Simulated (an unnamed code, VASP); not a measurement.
## TaN in VASP and in the unnamed code

```xyz
2
Lattice="2.9362 0.0000 0.0000 -1.4681 2.5428 0.0000 0.0000 0.0000 2.8846" Properties=species:S:1:pos:R:3 pbc="T T T"
Ta    0.0000    1.6952    1.4423
N     0.0000    0.0000    0.1000
```

Change from the starting cell: all N atoms moved -0.100 Å, as atom 2 towards its neighbour atom 2 (N) at 2.885 Å.

Alike in both runs: task single point; functional r2SCAN; k mesh 24 × 24 × 20; occupations gaussian, width 0.15 eV; no spin polarisation.

|  | VASP | unnamed code |
| --- | --- | --- |
| version | VASP 6.6.1 | unnamed code |
| potentials or method | VASP PAW PBE potentials, release 64 (Ta_pv, N) | scalar-relativistic, plane waves, PAW |
| plane-wave cutoff (eV) | 520 | 500 |
| valence electrons in the cell | 16 | 18 |

```csv
,VASP,unnamed code,unnamed code less VASP
gap on the k mesh at the Fermi level (eV),none,none,-
pressure (GPa),3.8,2.1,-1.65
"traceless stress, the component that is largest in VASP (GPa)",0.69,0.53,-0.166
rms of the force components (eV/Å),0.851,0.852,+0.0010
```

VASP's potentials were made for PBE, not for r2SCAN. Atom by atom the forces differ by 0.001 eV/Å (rms over components). A gap of «none» marks a metal or a gap that the smearing closes. The functional is the same, so the differences come from potentials, cutoffs and numerics. VASP's potentials hold 16 valence electrons a cell and the unnamed code's 18, so a difference there can come from the potentials and not from the codes.

Neither program's run includes spin-orbit coupling.

How long it took:

|  | VASP | unnamed code |
| --- | --- | --- |
| wall time | not given | 52 s |
| run on | 1 core | 1 thread |
| processor | virtual AMD Turin | Intel Xeon Platinum 8259CL (Skylake/Cascade Lake) |
| launch command | `mpirun -np 1 vasp_std > vasp.out` | `dft run input.yaml --threads 1 --pin off --max-ram 2560MiB --backend cpu --events-out ev --progress --plain --runs-dir out` |

Each run was timed once on a host shared with other jobs, which can slow it. A run may also have computed things that aren't shown. The unnamed code was a development build. These times show the scale of the cost.
